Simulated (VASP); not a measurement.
# Ti3Al (Pm) in VASP: notebook

The runs below take Ti3Al through single point, with LDA.

Program: VASP 6.6.1. These are calculated values, not measurements. Logs are shortened: lines on timing, memory, paths and dates and some standing lists are left out, and cuts for length are marked.

**1. The cell of the first run**

Symmetry: Pm, No. 6, monoclinic system. The conventional cell has a = 2.861 Å, b = 9.051 Å, c = 2.861 Å, α = 90.00°, β = 120.00°, γ = 90.00°. Ti (site symmetry m) has 12 Ti at 2.62 to 3.02 Å within 3.5 Å. Ti (site symmetry 1) has 9 Ti at 2.62 to 3.02 Å and 3 Al at 2.78 to 2.84 Å within 3.5 Å. Within 3.7 Å of Al (site symmetry m) lie 6 Ti at 2.78 to 2.84 Å and 6 Al at 2.86 Å.

**2. Single point, LDA (atoms displaced along several vibrational modes)**

Contents of INCAR:

```
SYSTEM = Ti3Al
PREC = Accurate
ENCUT = 520
EDIFF = 1E-6
ISMEAR = 0
SIGMA = 0.15
LREAL = .FALSE.
LASPH = .TRUE.
NELM = 80
ALGO = Fast
ISIF = 2
LWAVE = .FALSE.
LCHARG = .FALSE.
NBANDS = 28
```

Contents of KPOINTS:

```
regular mesh
0
G
  15 15 6
  0 0 0
```

Contents of POSCAR:

```
Ti3Al
1.0
    2.8609400907      0.0000000000      0.0000000000
   -1.4304700453      2.4776467973      0.0000000000
    0.0000000000      0.0000000000      9.0513401041
Ti Al
3 1
Direct
    0.6738043453      0.4398860511      0.0000000000
    0.3308605542      0.6297525170      0.7515223620
    0.3308605542      0.6297525170      0.2484776380
    0.6627777029      0.2752780916      0.5000000000
```

Potentials or basis: VASP PAW LDA potentials, release 64 (Ti_sv, Al).

The run is started by

```console
$ cat potpaw_LDA.64/Ti_sv/POTCAR potpaw_LDA.64/Al/POTCAR > POTCAR
$ mpirun -np 1 vasp_std > vasp.out
```

OUTCAR:

```text
SYSTEM = Ti3Al
   PREC = Accurate
   ENCUT = 520
   EDIFF = 1E-6
   ISMEAR = 0
   LREAL = .FALSE.
   LASPH = .TRUE.
   NELM = 80
   ISIF = 2

 ion  position               nearest neighbor table
   1  0.674  0.440  0.000-   2 2.62   3 2.62   2 2.80   3 2.80
   2  0.331  0.630  0.752-   1 2.62   4 2.78   1 2.80   4 2.82   4 2.84
   3  0.331  0.630  0.248-   1 2.62   4 2.78   1 2.80   4 2.82   4 2.84
   4  0.663  0.275  0.500-   2 2.78   3 2.78   2 2.82   3 2.82   2 2.84   3 2.84

  LATTYP: Found a hexagonal cell.
 ALAT       =     2.8609400907
 C/A-ratio  =     3.1637642933

  Lattice vectors:

 A1 = (   2.8609400907,   0.0000000000,   0.0000000000)
 A2 = (  -1.4304700453,   2.4776467973,   0.0000000000)
 A3 = (   0.0000000000,   0.0000000000,   9.0513401041)

Analysis of symmetry for initial positions (statically):
=====================================================================
 Subroutine PRICEL returns:
 Original cell was already a primitive cell.

 Routine SETGRP: Setting up the symmetry group for a
 hexagonal supercell.

 Subroutine GETGRP returns: Found  2 space group operations
 (whereof  2 operations were pure point group operations)
 out of a pool of 24 trial point group operations.

The static configuration has the point symmetry C_1h.

Analysis of symmetry for dynamics (positions and initial velocities):
=====================================================================
 Subroutine PRICEL returns:
 Original cell was already a primitive cell.

 Routine SETGRP: Setting up the symmetry group for a
 hexagonal supercell.

 Subroutine GETGRP returns: Found  2 space group operations
 (whereof  2 operations were pure point group operations)
 out of a pool of 24 trial point group operations.

The dynamic configuration has the point symmetry C_1h.

 Subroutine INISYM returns: Found  2 space group operations
 (whereof  2 operations are pure point group operations),
 and found     1 'primitive' translations

----------------------------------------------------------------------------------------

                                     Primitive cell

  volume of cell :      64.1595

  direct lattice vectors                    reciprocal lattice vectors
     2.860940091  0.000000000  0.000000000     0.349535456  0.201804390  0.000000000
    -1.430470045  2.477646797  0.000000000     0.000000000  0.403608780  0.000000000
     0.000000000  0.000000000  9.051340104     0.000000000  0.000000000  0.110480878

  length of vectors
     2.860940091  2.860940091  9.051340104     0.403608780  0.403608780  0.110480878

  position of ions in fractional coordinates (direct lattice)
     0.673804345  0.439886051  0.000000000
     0.330860554  0.629752517  0.751522362
     0.330860554  0.629752517  0.248477638
     0.662777703  0.275278092  0.500000000

  ion indices of the primitive-cell ions
   primitive index   ion index
                 1           1
                 2           2
                 3           3
                 4           4

----------------------------------------------------------------------------------------

 KPOINTS: regular mesh

Automatic generation of k-mesh.
 Grid dimensions read from file:
 generate k-points for:   15   15    6

 Generating k-lattice:

  Cartesian coordinates                     Fractional coordinates (reciprocal lattice)
     0.023302364  0.013453626  0.000000000     0.066666667  0.000000000  0.000000000
     0.000000000  0.026907252  0.000000000     0.000000000  0.066666667  0.000000000
     0.000000000  0.000000000  0.018413480     0.000000000  0.000000000  0.166666667

  Length of vectors
     0.026907252  0.026907252  0.018413480

  Shift w.r.t. Gamma in fractional coordinates (k-lattice)
     0.000000000  0.000000000  0.000000000

 Subroutine IBZKPT returns following result:
 ===========================================

 Found    452 irreducible k-points:

 Following reciprocal coordinates:
            Coordinates               Weight
  0.000000  0.000000  0.000000      1.000000
  0.066667  0.000000  0.000000      2.000000
  0.000000  0.066667  0.000000      2.000000
 -0.066667  0.066667  0.000000      2.000000
  0.133333  0.000000  0.000000      2.000000
  0.000000  0.133333  0.000000      2.000000
[... 16 lines left out ...]
  0.066667  0.066667  0.000000      2.000000
 -0.066667  0.133333  0.000000      2.000000
 [... further k-points ...]
   k-points           NKPTS =    452   k-points in BZ     NKDIM =    452   number of bands    NBANDS=     28
   number of dos      NEDOS =    301   number of ions     NIONS =      4
   total plane-waves  NPLWV =  40320
   dimension x,y,z NGX =    24 NGY =   24 NGZ =   70
   dimension x,y,z NGXF=    48 NGYF=   48 NGZF=  140
   ions per type =               3   1
   NGX,Y,Z   is equivalent  to a cutoff of  13.95, 13.95, 12.86 a.u.
   NGXF,Y,Z  is equivalent  to a cutoff of  27.89, 27.89, 25.71 a.u.
 SYSTEM =  Ti3Al
   PREC   = accura    normal or accurate (medium, high low for compatibility)
   ISTART =      0    job   : 0-new  1-cont  2-samecut
   ICHARG =      2    charge: 1-file 2-atom 10-const
   ISPIN  =      1    spin polarized calculation?
   LNONCOLLINEAR =      F non collinear calculations
   LSORBIT =      F    spin-orbit coupling
   LASPH  =      T    aspherical Exc in radial PAW
   ENCUT  =  520.0 eV  38.22 Ry    6.18 a.u.   5.32  5.32 16.83*2*pi/ulx,y,z
   NELM   =     80;   NELMIN=  2; NELMDL= -5     # of ELM steps
   EDIFF  = 0.1E-05   stopping-criterion for ELM
   LREAL  =      F    real-space projection
[... 7 lines left out ...]
   TEBEG  =    0.0;   TEEND  =   0.0 temperature during run
   PSTRESS=    0.0 pullay stress
   NELECT =      39.0000    total number of electrons
   NUPDOWN=      -1.0000    fix difference up-down
   EMIN   =  10.00;   EMAX   =-10.00  energy-range for DOS
   EFERMI =   0.00;   METHOD = LEGACY
   ISMEAR =     0;   SIGMA  =   0.15  broadening in eV -4-tet -1-fermi 0-gaus
   EFERMI_NEDOS =   21; number of points for ismear=-14 and -15
   IALGO  =     68    algorithm
   IMIX   =      4    mixing-type and parameters
     AMIX     =   0.40;   BMIX     =  1.00
     AMIX_MAG =   1.60;   BMIX_MAG =  1.00
  volume/ion in A,a.u.               =      16.04       108.24
  Fermi-wavevector in a.u.,A,eV,Ry     =   1.386786  2.620645 26.166378  1.923175
  Thomas-Fermi vector in A             =   2.511069
   LORBIT       =      0    0 simple, 1 ext, 2 COOP (PROOUT), +10 PAW based schemes
   GGA     = CA    functional components
   LHFCALC =     F    Hartree Fock is set to
   AEXX    =    0.0000 exact exchange contribution
   IVDW    =     0    specifies the selected vdW correction
   LEPSILON=     F    determine dielectric tensor
   LRPA    =     F    only Hartree local field effects (RPA)
 non-spin polarized calculation
 RMM-DIIS sequential band-by-band and
 Gauss-broadening in eV      SIGMA  =   0.15
  energy-cutoff  :      520.00
  volume of cell :       64.16
 maximum number of plane-waves:      1756
 NGX is ok and might be reduce to    24

 number of electron      39.0000003 magnetization

 Free energy of the ion-electron system (eV)
  ---------------------------------------------------
  ext. energy  EPLUGINS =         0.00000000
  ---------------------------------------------------
  free energy    TOTEN  =       -30.27853429 eV

  energy without entropy =      -30.22901763  energy(sigma->0) =      -30.25377596

 E-fermi :   8.4064     XC(G=0): -11.7408

 val. band max:        8.4053616208   @ k =  -0.2667   0.4667  -0.1667
 cond. band min:       8.4084995070   @ k =  -0.2667  -0.4667   0.0000
 fundamental gap:      0.0031378862
 Fermi energy:         8.4063968025

 k-point     1 :       0.0000    0.0000    0.0000
  band No.  band energies     occupation
      1     -47.4421      2.00000
      2     -47.3924      2.00000
      3     -47.2568      2.00000
      4     -24.4428      2.00000
      5     -24.1197      2.00000
      6     -23.7177      2.00000
[... 20 lines left out ...]
     27      11.1411      0.00000
     28      11.3190      0.00000

 k-point     2 :       0.0667    0.0000    0.0000
  band No.  band energies     occupation
      1     -47.4364      2.00000
      2     -47.3879      2.00000
      3     -47.2536      2.00000
      4     -24.4334      2.00000
      5     -24.1203      2.00000
      6     -23.7367      2.00000
[... 20 lines left out ...]
     27      11.1450      0.00000
     28      11.2433      0.00000

 k-point     3 :       0.0000    0.0667    0.0000
  band No.  band energies     occupation
      1     -47.4370      2.00000
      2     -47.3879      2.00000
      3     -47.2531      2.00000
      4     -24.4354      2.00000
      5     -24.1174      2.00000
      6     -23.7258      2.00000
[... 20 lines left out ...]
     27      11.1374      0.00000
     28      11.1511      0.00000

 k-point     4 :      -0.0667    0.0667    0.0000
  band No.  band energies     occupation
      1     -47.4362      2.00000
      2     -47.3879      2.00000
      3     -47.2538      2.00000
      4     -24.4327      2.00000
      5     -24.1215      2.00000
      6     -23.7397      2.00000
[... 20 lines left out ...]
     27      11.0338      0.00000
     28      11.1733      0.00000

 k-point     5 :       0.1333    0.0000    0.0000
  band No.  band energies     occupation
      1     -47.4201      2.00000
      2     -47.3753      2.00000
      3     -47.2447      2.00000
      4     -24.4072      2.00000
      5     -24.1248      2.00000
      6     -23.8062      2.00000
[... 20 lines left out ...]
     27      11.0204      0.00000
     28      11.0951      0.00000

 k-point     6 :       0.0000    0.1333    0.0000
  band No.  band energies     occupation
      1     -47.4224      2.00000
      2     -47.3754      2.00000
      3     -47.2425      2.00000
      4     -24.4146      2.00000
      5     -24.1121      2.00000
      6     -23.7885      2.00000
[... 463 lines left out ...]
      5     -24.3475      2.00000
      6     -24.2040      2.00000
[... 20 lines left out ...]
     27      12.1714      0.00000
     28      12.3471      0.00000

 k-point    22 :      -0.4667    0.4667    0.0000
  band No.  band energies     occupation
      1     -47.2932      2.00000
      2     -47.2891      2.00000
      3     -47.1995      2.00000
      4     -24.4100      2.00000
      5     -24.3837      2.00000
      6     -24.2657      2.00000
[... 20 lines left out ...]
     27      12.1203      0.00000
     28      12.4094      0.00000

 k-point    23 :       0.0667    0.0667    0.0000
  band No.  band energies     occupation
      1     -47.4267      2.00000
      2     -47.3794      2.00000
      3     -47.2463      2.00000
      4     -24.4200      2.00000
      5     -24.1154      2.00000
      6     -23.7634      2.00000
[... 20 lines left out ...]
     27      11.0589      0.00000
     28      11.1302      0.00000

 k-point    24 :      -0.0667    0.1333    0.0000
  band No.  band energies     occupation
      1     -47.4261      2.00000
      2     -47.3794      2.00000
      3     -47.2469      2.00000
      4     -24.4180      2.00000
      5     -24.1193      2.00000
      6     -23.7783      2.00000
[... 20 lines left out ...]
     27      10.9956      0.00000
     28      11.2220      0.00000

 [... further k-points ...]
[... 5 lines left out ...]
  --------------------------------------------------------------------------------------
  -------------------------------------------------------------------------------------
  Total        0.0982864     -0.8199160     -0.0608754     -0.4050861      0.0000000      0.0000000
  in kB        2.4543856    -20.4747646     -1.5201685    -10.1157227      0.0000000      0.0000000
  external PRESSURE =      -6.5135158 kB  Pullay stress =       0.0000000 kB

 VOLUME and BASIS-vectors are now :
 -----------------------------------------------------------------------------
  energy-cutoff  :      520.00
  volume of cell :       64.16
      direct lattice vectors                 reciprocal lattice vectors
     2.860940091  0.000000000  0.000000000     0.349535456  0.201804390  0.000000000
    -1.430470045  2.477646797  0.000000000     0.000000000  0.403608780  0.000000000
     0.000000000  0.000000000  9.051340104     0.000000000  0.000000000  0.110480878

 POSITION                                       TOTAL-FORCE (eV/Angst)
 -----------------------------------------------------------------------------------
      1.29847      1.08988      0.00000         0.266464     -0.313036      0.000000
      0.04573      1.56030      6.80228        -0.119404      0.097916      0.007339
      0.04573      1.56030      2.24906        -0.119404      0.097916     -0.007339
      1.50239      0.68204      4.52567        -0.027656      0.117205      0.000000
 -----------------------------------------------------------------------------------
    total drift:                                0.000293      0.000071      0.000000

  FREE ENERGIE OF THE ION-ELECTRON SYSTEM (eV)
  ---------------------------------------------------
  free  energy   TOTEN  =       -30.2785342859 eV

  energy  without entropy=      -30.2290176284  energy(sigma->0) =      -30.25377596
```

Wall time 26 min (1 thread of Intel Xeon Platinum 8488C (Sapphire Rapids), shared host); peak memory 0.68 GiB.

Results:

| Property | Result |
| --- | --- |
| Free energy | -30.2785 eV |
| Pressure | -0.7 GPa |
| Largest force | 0.411 eV/Å |
| Band gap on the k mesh | zero (an odd number of electrons rules out a gap without spin polarisation) |

Forces on the atoms (eV/Å):
```
Ti   0.266 -0.313  0.000
Ti  -0.119  0.098  0.007
Ti  -0.119  0.098 -0.007
Al  -0.028  0.117  0.000
```

Caveat: the cell differs from its parent crystal (atoms displaced along several vibrational modes).

**3. Single point, LDA (atoms displaced along several vibrational modes)**

Contents of INCAR:

```
PREC     = Accurate       # precision mode
ENCUT    = 520            # plane-wave cutoff, eV
EDIFF    = 1E-7           # SCF threshold, eV
ISMEAR   = 0              # smearing method
SIGMA    = 0.15           # smearing width, eV
LREAL    = False          # projectors in reciprocal space
LASPH    = True           # aspherical terms in the spheres
NELM     = 100            # most SCF steps
ALGO     = Fast           # electronic algorithm
ISIF     = 2              # what is computed and relaxed
LWAVE    = False          # write WAVECAR
LCHARG   = False          # write CHGCAR
GGA      = CA             # functional
NBANDS   = 28             # bands
```

Contents of KPOINTS:

```
regular mesh
0
Gamma
  15 15 6
```

Contents of POSCAR:

```
Ti3Al
1.0
    2.8609400907      0.0000000000      0.0000000000
   -1.4304700453      2.4776467973      0.0000000000
    0.0000000000      0.0000000000      9.0513401041
Ti Al
3 1
Direct
    0.5548888054      0.3866096922      0.0000000000
    0.3720576830      0.6482095918      0.7515223620
    0.3720576830      0.6482095918      0.2484776380
    0.7275688275      0.3043057125      0.5000000000
```

Potentials or basis: VASP PAW LDA potentials, release 64 (Ti_sv, Al).

The run is started by

```console
$ cat potpaw_LDA.64/Ti_sv/POTCAR potpaw_LDA.64/Al/POTCAR > POTCAR
$ mpirun -np 1 vasp_std > vasp.out
```

Run time: 31 min. Hardware: 1 thread of Intel Xeon 6975P-C (Granite Rapids), shared host; peak memory 0.68 GiB.

The run converged. Its results:

| Property | Result |
| --- | --- |
| Free energy | -30.1542 eV |
| Pressure | -1.3 GPa |
| Largest force | 0.806 eV/Å |
| Band gap on the k mesh | zero (an odd number of electrons rules out a gap without spin polarisation) |

Forces on the atoms (eV/Å):
```
Ti   0.690 -0.416  0.000
Ti  -0.289  0.203 -0.028
Ti  -0.289  0.203  0.028
Al  -0.112  0.009  0.000
```

Stress tensor (GPa, compression positive):
```
-0.61 -1.66  0.00
-1.66 -2.57  0.00
 0.00  0.00 -0.80
```

Levels at points of the mesh, in eV from the Fermi level:
| k point | band 16 | band 17 | band 18 | band 19 | band 20 | band 21 | band 22 | band 23 | band 24 | band 25 |
| --- | --- | --- | --- | --- | --- | --- | --- | --- | --- | --- |
| (0.00, 0.00, 0.00) | -2.38 | -0.85 | 0.19 | 0.68 | 0.97 | 0.98 | 1.07 | 1.24 | 1.26 | 1.67 |
| (0.00, 0.00, 0.50) | -3.10 | -0.94 | 0.21 | 0.53 | 0.97 | 0.99 | 1.11 | 1.24 | 1.28 | 1.69 |

Caveat: the cell differs from its parent crystal (atoms displaced along several vibrational modes).
